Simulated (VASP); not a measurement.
# CdTe (Imm2) in VASP: notebook

The runs below take CdTe through relaxation of the atoms, with PBEsol.

Everything below comes from runs of VASP 6.6.1. Logs are shortened: lines on timing, memory, paths and dates and some standing lists are left out, and cuts for length are marked.

## (1) The cell of the first run

It takes space group Imm2 (No. 44, orthorhombic). The conventional cell has a = 4.585 Å, b = 4.635 Å, c = 6.453 Å, α = 90.00°, β = 90.00°, γ = 90.00°. Within 3.7 Å of Cd (site symmetry mm2) lie 4 Te at 2.81 to 2.82 Å. Te (site symmetry mm2) has 4 Cd at 2.81 to 2.82 Å within 3.7 Å.

## (2) Relaxation of the atoms, PBEsol (strained cell)

File INCAR:

```
SYSTEM = CdTe
PREC = Accurate ; ENCUT = 450
EDIFF = 1E-7 ; ISMEAR = 0
SIGMA = 0.02 ; LREAL = .False.
LASPH = .True. ; NELM = 120
ALGO = Normal ; ISIF = 2
LWAVE = .False. ; LCHARG = .False.
GGA = PS ; IBRION = 2
NSW = 60 ; EDIFFG = -0.002
GGA_COMPAT = .False. ; NELMIN = 4
```

File KPOINTS:

```
regular mesh
0
Gamma
  6 6 6
  0 0 0
```

File POSCAR:

```
CdTe
1.0
    0.0179140402      3.2598133459      3.2263144388
    3.2598133459      0.0179140402      3.2263144388
    3.2777273861      3.2777273861      0.0000000000
Cd Te
1 1
Direct
    0.0011435930      0.0011435930     -0.0011435930
    0.2488564070      0.2488564070      0.2511435930
```

Potentials or basis: VASP PAW PBE potentials, release 64 (Cd, Te).

Started as:

```
cat potpaw_PBE.64/Cd/POTCAR potpaw_PBE.64/Te/POTCAR > POTCAR
mpirun -np 1 vasp_std > vasp.out
```

OUTCAR:

```text
SYSTEM = CdTe
   PREC = Accurate
   ENCUT = 450
   EDIFF = 1E-7
   ISMEAR = 0
   LREAL = .False.
   LASPH = .True.
   NELM = 120
   ISIF = 2
   GGA = PS
   IBRION = 2
   NSW = 60
   EDIFFG = -0.002
   NELMIN = 4

 ion  position               nearest neighbor table
   1  0.001  0.001  0.999-   2 2.81   2 2.81   2 2.82   2 2.82
   2  0.249  0.249  0.251-   1 2.81   1 2.81   1 2.82   1 2.82

  LATTYP: Found a body centered orthorhombic cell.
 ALAT       =     4.5847379660
 B/A-ratio  =     1.0110515710
 C/A-ratio  =     1.4074149767

  Lattice vectors:

 A1 = (   3.2598133459,   0.0179140402,  -3.2263144388)
 A2 = (  -3.2598133459,  -0.0179140402,  -3.2263144388)
 A3 = (   0.0179140402,   3.2598133459,   3.2263144388)

Analysis of symmetry for initial positions (statically):
=====================================================================
 Subroutine PRICEL returns:
 Original cell was already a primitive cell.

 Routine SETGRP: Setting up the symmetry group for a
 body centered orthorhombic supercell.

 Subroutine GETGRP returns: Found  4 space group operations
 (whereof  4 operations were pure point group operations)
 out of a pool of  8 trial point group operations.

The static configuration has the point symmetry C_2v.

Analysis of symmetry for dynamics (positions and initial velocities):
=====================================================================
 Subroutine PRICEL returns:
 Original cell was already a primitive cell.

 Routine SETGRP: Setting up the symmetry group for a
 body centered orthorhombic supercell.

 Subroutine GETGRP returns: Found  4 space group operations
 (whereof  4 operations were pure point group operations)
 out of a pool of  8 trial point group operations.

The dynamic configuration has the point symmetry C_2v.

 Subroutine INISYM returns: Found  4 space group operations
 (whereof  4 operations are pure point group operations),
 and found     1 'primitive' translations

----------------------------------------------------------------------------------------

                                     Primitive cell

  volume of cell :      68.5660

  direct lattice vectors                    reciprocal lattice vectors
     0.017914040  3.259813346  3.226314439    -0.154230577  0.154230577  0.154975595
[... 95 lines left out ...]
   TEBEG  =    0.0;   TEEND  =   0.0 temperature during run
   PSTRESS=    0.0 pullay stress
   NELECT =      18.0000    total number of electrons
   NUPDOWN=      -1.0000    fix difference up-down
   EMIN   =  10.00;   EMAX   =-10.00  energy-range for DOS
   EFERMI =   0.00;   METHOD = LEGACY
   ISMEAR =     0;   SIGMA  =   0.02  broadening in eV -4-tet -1-fermi 0-gaus
   EFERMI_NEDOS =   21; number of points for ismear=-14 and -15
   IALGO  =     38    algorithm
   IMIX   =      4    mixing-type and parameters
     AMIX     =   0.40;   BMIX     =  1.00
     AMIX_MAG =   1.60;   BMIX_MAG =  1.00
  volume/ion in A,a.u.               =      34.28       231.35
  Fermi-wavevector in a.u.,A,eV,Ry     =   1.048245  1.980895 14.950311  1.098817
  Thomas-Fermi vector in A             =   2.183158
   LORBIT       =      0    0 simple, 1 ext, 2 COOP (PROOUT), +10 PAW based schemes
   GGA     = PS    functional components
   LHFCALC =     F    Hartree Fock is set to
   AEXX    =    0.0000 exact exchange contribution
   IVDW    =     0    specifies the selected vdW correction
   LEPSILON=     F    determine dielectric tensor
   LRPA    =     F    only Hartree local field effects (RPA)
 conjugate gradient relaxation of ions
 non-spin polarized calculation
 Gauss-broadening in eV      SIGMA  =   0.02
  energy-cutoff  :      450.00
  volume of cell :       68.57
 maximum number of plane-waves:      1500
   NGX = 15   NGY = 15   NGZ = 17

 number of electron      18.0000006 magnetization

 Free energy of the ion-electron system (eV)
  ---------------------------------------------------
  ext. energy  EPLUGINS =         0.00000000
  ---------------------------------------------------
  free energy    TOTEN  =        -5.48269208 eV

  energy without entropy =       -5.48269208  energy(sigma->0) =       -5.48269208

 E-fermi :   2.2657     XC(G=0):  -8.7468

 val. band max:        2.1678329988   @ k =   0.0000   0.0000   0.0000
 cond. band min:       2.7840191935   @ k =   0.0000   0.0000   0.0000
 fundamental gap:      0.6161861947
 Fermi energy:         2.2656901160

 k-point     1 :       0.0000    0.0000    0.0000
  band No.  band energies     occupation
      1      -9.0217      2.00000
      2      -6.0887      2.00000
      3      -6.0861      2.00000
      4      -6.0850      2.00000
      5      -5.8284      2.00000
      6      -5.8268      2.00000
      7       2.1076      2.00000
      8       2.1643      2.00000
      9       2.1678      2.00000
     10       2.7840      0.00000
     11       6.6497      0.00000
     12       6.6962      0.00000
     13       6.7461      0.00000
[... 354 lines left out ...]
  band No.  band energies     occupation
      1      -8.5299      2.00000
      2      -5.9655      2.00000
      3      -5.9487      2.00000
      4      -5.8960      2.00000
      5      -5.8050      2.00000
      6      -5.3934      2.00000
      7      -1.9455      2.00000
      8      -0.0499      2.00000
      9       0.5342      2.00000
     10       4.9203      0.00000
     11       5.6529      0.00000
     12       9.0526      0.00000
     13       9.7646      0.00000

 [... further k-points ...]

------------------------ aborting loop because EDIFF is reached ----------------------------------------

  FORCE on cell =-STRESS in cart. coord.  units (eV):
  Direction    XX          YY          ZZ          XY          YZ          ZX
  --------------------------------------------------------------------------------------
  -------------------------------------------------------------------------------------
  Total       -0.0520878     -0.0520878      0.0224708     -0.0905430      0.0000000      0.0000000
  in kB       -1.2171318     -1.2171318      0.5250737     -2.1157112      0.0000000      0.0000000
  external PRESSURE =      -0.6363966 kB  Pullay stress =       0.0000000 kB

 VOLUME and BASIS-vectors are now :
 -----------------------------------------------------------------------------
  energy-cutoff  :      450.00
  volume of cell :       68.57
      direct lattice vectors                 reciprocal lattice vectors
     0.017914040  3.259813346  3.226314439    -0.154230577  0.154230577  0.154975595
     3.259813346  0.017914040  3.226314439     0.154230577 -0.154230577  0.154975595
     3.277727386  3.277727386  0.000000000     0.152544718  0.152544718 -0.154975595

 POSITION                                       TOTAL-FORCE (eV/Angst)
 -----------------------------------------------------------------------------------
      3.27773      3.27773      0.00738         0.000000      0.000000     -0.002000
      1.63886      1.63886      1.60578        -0.000000     -0.000000      0.002000
 -----------------------------------------------------------------------------------
    total drift:                               -0.000000     -0.000000     -0.000470

  FREE ENERGIE OF THE ION-ELECTRON SYSTEM (eV)
  ---------------------------------------------------
  free  energy   TOTEN  =        -5.4826920816 eV

  energy  without entropy=       -5.4826920816  energy(sigma->0) =       -5.48269208

 reached required accuracy - stopping structural energy minimisation
```

CONTCAR:

```text
CdTe
   1.00000000000000
     0.0179140402000000    3.2598133459000000    3.2263144387999998
     3.2598133459000000    0.0179140402000000    3.2263144387999998
     3.2777273861000000    3.2777273861000000    0.0000000000000000
  Cd              Te
     1     1
Direct
     0.0011435930000019    0.0011435930000019    0.9988564069999981
     0.2488564069999981    0.2488564069999981    0.2511435930000019

  0.00000000E+00  0.00000000E+00  0.00000000E+00
  0.00000000E+00  0.00000000E+00  0.00000000E+00
```

It took 47 s on 1 thread of Oxide Virtual Turin-like, shared host; peak memory 0.16 GiB.

Results:

| Quantity | Value |
| --- | --- |
| Free energy | -5.4827 eV |
| Pressure after relaxing | -0.1 GPa |
| Band gap on the k mesh | 0.62 eV |

Final structure:
```xyz
2
Lattice="0.0179 3.2598 3.2263 3.2598 0.0179 3.2263 3.2777 3.2777 0.0000" Properties=species:S:1:pos:R:3 pbc="T T T"
Cd    3.2777    3.2777    0.0074
Te    1.6389    1.6389    1.6058
```

Caveat: the cell differs from its parent crystal (strained cell); the relaxation stopped at its first step, so nothing moved; semilocal functionals underestimate gaps, and a narrow one can read as zero; the PAW data sets were made with another functional, which shifts forces and pressure a little; spin-orbit coupling is left out, which moves the levels of the heavy elements.

## (3) Relaxation of the atoms, PBEsol (strained cell)

File INCAR:

```
SYSTEM = CdTe
PREC     = Accurate       ! precision mode
ENCUT    = 450            ! plane-wave cutoff, eV
EDIFF    = 1E-7           ! SCF threshold, eV
ISMEAR   = 0              ! smearing method
SIGMA    = 0.02           ! smearing width, eV
LREAL    = .False.        ! projectors in reciprocal space
LASPH    = .True.         ! aspherical terms in the spheres
NELM     = 120            ! most SCF steps
ALGO     = Normal         ! electronic algorithm
ISIF     = 2              ! what is computed and relaxed
LWAVE    = .False.        ! write WAVECAR
LCHARG   = .False.        ! write CHGCAR
GGA      = PS             ! functional
IBRION   = 2              ! ionic algorithm
NSW      = 60             ! ionic steps
EDIFFG   = -0.002         ! ionic threshold
GGA_COMPAT= .False.      
NELMIN   = 4
```

KPOINTS is that of step 2.

File POSCAR:

```
CdTe
1.0
    0.0159954610      3.2617319251      3.2227306374
    3.2617319251      0.0159954610      3.2227306374
    3.2777273861      3.2777273861      0.0000000000
Cd Te
1 1
Direct
    0.0010834704      0.0010834704     -0.0010834704
    0.2489165296      0.2489165296      0.2510834704
```

Potentials or basis: VASP PAW PBE potentials, release 64 (Cd, Te).

Started as:

```
cat potpaw_PBE.64/Cd/POTCAR potpaw_PBE.64/Te/POTCAR > POTCAR
mpirun -np 1 vasp_std > vasp.out
```

OUTCAR:

```text
SYSTEM = CdTe
   PREC = Accurate
   ENCUT = 450
   EDIFF = 1E-7
   ISMEAR = 0
   LREAL = .False.
   LASPH = .True.
   NELM = 120
   ISIF = 2
   GGA = PS
   IBRION = 2
   NSW = 60
   EDIFFG = -0.002
   NELMIN = 4

 ion  position               nearest neighbor table
   1  0.001  0.001  0.999-   2 2.81   2 2.81   2 2.81   2 2.81
   2  0.249  0.249  0.251-   1 2.81   1 2.81   1 2.81   1 2.81

  LATTYP: Found a body centered orthorhombic cell.
 ALAT       =     4.5901645274
 B/A-ratio  =     1.0098562907
 C/A-ratio  =     1.4041895963

  Lattice vectors:

 A1 = (   3.2617319251,   0.0159954610,  -3.2227306374)
 A2 = (  -3.2617319251,  -0.0159954610,  -3.2227306374)
 A3 = (   0.0159954610,   3.2617319251,   3.2227306374)

Analysis of symmetry for initial positions (statically):
=====================================================================
 Subroutine PRICEL returns:
 Original cell was already a primitive cell.

 Routine SETGRP: Setting up the symmetry group for a
 body centered orthorhombic supercell.

 Subroutine GETGRP returns: Found  4 space group operations
 (whereof  4 operations were pure point group operations)
 out of a pool of  8 trial point group operations.

The static configuration has the point symmetry C_2v.

Analysis of symmetry for dynamics (positions and initial velocities):
=====================================================================
 Subroutine PRICEL returns:
 Original cell was already a primitive cell.

 Routine SETGRP: Setting up the symmetry group for a
 body centered orthorhombic supercell.

 Subroutine GETGRP returns: Found  4 space group operations
 (whereof  4 operations were pure point group operations)
 out of a pool of  8 trial point group operations.

The dynamic configuration has the point symmetry C_2v.

 Subroutine INISYM returns: Found  4 space group operations
 (whereof  4 operations are pure point group operations),
 and found     1 'primitive' translations

[... 136 lines left out ...]

 Free energy of the ion-electron system (eV)
  ---------------------------------------------------
  ext. energy  EPLUGINS =         0.00000000
  ---------------------------------------------------
  free energy    TOTEN  =        -5.48270031 eV

  energy without entropy =       -5.48270031  energy(sigma->0) =       -5.48270031

------------------------ aborting loop because EDIFF is reached ----------------------------------------

  FORCE on cell =-STRESS in cart. coord.  units (eV):
  Direction    XX          YY          ZZ          XY          YZ          ZX
  --------------------------------------------------------------------------------------
  -------------------------------------------------------------------------------------
  Total       -0.0576586     -0.0576586      0.0291080     -0.0761764      0.0000000      0.0000000
  in kB       -1.3472081     -1.3472081      0.6801161     -1.7798811      0.0000000      0.0000000
  external PRESSURE =      -0.6714334 kB  Pullay stress =       0.0000000 kB
[... 59 lines left out ...]
--------------------------------------- Ionic step        3  -------------------------------------------

 number of electron      18.0000007 magnetization

 Free energy of the ion-electron system (eV)
  ---------------------------------------------------
  ext. energy  EPLUGINS =         0.00000000
  ---------------------------------------------------
  free energy    TOTEN  =        -5.48270358 eV

  energy without entropy =       -5.48270358  energy(sigma->0) =       -5.48270358

 E-fermi :   2.2713     XC(G=0):  -8.7464

 val. band max:        2.1712305486   @ k =   0.0000   0.0000   0.0000
 cond. band min:       2.7833289199   @ k =   0.0000   0.0000   0.0000
 fundamental gap:      0.6120983713
 Fermi energy:         2.2712881782

 k-point     1 :       0.0000    0.0000    0.0000
  band No.  band energies     occupation
      1      -9.0216      2.00000
      2      -6.0891      2.00000
      3      -6.0871      2.00000
      4      -6.0853      2.00000
      5      -5.8292      2.00000
      6      -5.8272      2.00000
      7       2.1088      2.00000
      8       2.1586      2.00000
      9       2.1712      2.00000
     10       2.7833      0.00000
     11       6.6542      0.00000
     12       6.6952      0.00000
     13       6.7406      0.00000
[... 354 lines left out ...]
  band No.  band energies     occupation
      1      -8.5294      2.00000
      2      -5.9662      2.00000
      3      -5.9495      2.00000
      4      -5.8967      2.00000
      5      -5.8056      2.00000
      6      -5.3925      2.00000
      7      -1.9412      2.00000
      8      -0.0484      2.00000
      9       0.5242      2.00000
     10       4.9057      0.00000
     11       5.6552      0.00000
     12       9.0526      0.00000
     13       9.7611      0.00000

 [... further k-points ...]

------------------------ aborting loop because EDIFF is reached ----------------------------------------

  FORCE on cell =-STRESS in cart. coord.  units (eV):
  Direction    XX          YY          ZZ          XY          YZ          ZX
  --------------------------------------------------------------------------------------
  -------------------------------------------------------------------------------------
  Total       -0.0589157     -0.0589157      0.0278931     -0.0831135      0.0000000      0.0000000
  in kB       -1.3765796     -1.3765796      0.6517294     -1.9419669      0.0000000      0.0000000
  external PRESSURE =      -0.7004766 kB  Pullay stress =       0.0000000 kB
[... 17 lines left out ...]
  FREE ENERGIE OF THE ION-ELECTRON SYSTEM (eV)
  ---------------------------------------------------
  free  energy   TOTEN  =        -5.4827035762 eV

  energy  without entropy=       -5.4827035762  energy(sigma->0) =       -5.48270358

 reached required accuracy - stopping structural energy minimisation
```

CONTCAR:

```text
CdTe
   1.00000000000000
     0.0159954610000000    3.2617319250999999    3.2227306374000002
     3.2617319250999999    0.0159954610000000    3.2227306374000002
     3.2777273861000000    3.2777273861000000    0.0000000000000000
  Cd              Te
     1     1
Direct
     0.0009893450862765    0.0009893450862765    0.9990106549137235
     0.2490106549137235    0.2490106549137235    0.2509893450862765

  0.00000000E+00  0.00000000E+00  0.00000000E+00
  0.00000000E+00  0.00000000E+00  0.00000000E+00
```

Wall time 46 s (1 thread of Oxide Virtual Turin-like, shared host); peak memory 0.17 GiB.

What came out:

| Quantity | Value |
| --- | --- |
| Free energy | -5.4827 eV |
| Energy gained by relaxing | 0.0 meV/atom |
| Ionic steps | 3 |
| Pressure after relaxing | -0.1 GPa |
| Band gap on the k mesh | 0.61 eV |

Final structure:
```
Cd Te
1.0
     0.01600    3.26173    3.22273
     3.26173    0.01600    3.22273
     3.27773    3.27773    0.00000
Cd Te
1 1
Direct
  0.00099 0.00099 0.99901
  0.24901 0.24901 0.25099
```

Levels at points of the mesh, in eV from the valence-band top:
```tsv
k point	band 5	band 6	band 7	band 8	band 9	band 10	band 11	band 12	band 13
(0.00, 0.00, 0.00)	-8.00	-8.00	-0.06	-0.01	0.00	0.61	4.48	4.52	4.57
(0.50, 0.00, 0.00)	-7.99	-7.65	-4.45	-0.86	-0.77	1.66	5.05	5.13	6.89
(0.50, 0.50, 0.00)	-7.97	-7.51	-4.30	-1.96	-1.88	2.41	2.56	8.71	9.00
(0.00, 0.00, 0.50)	-7.99	-7.67	-4.47	-0.80	-0.77	1.73	5.10	5.16	6.91
(0.50, 0.00, 0.50)	-7.97	-7.53	-4.36	-1.88	-1.86	2.50	2.60	8.61	8.98
```

Caveat: the cell differs from its parent crystal (strained cell); semilocal functionals underestimate gaps, and a narrow one can read as zero; the PAW data sets were made with another functional, which shifts forces and pressure a little; spin-orbit coupling is left out, which moves the levels of the heavy elements.
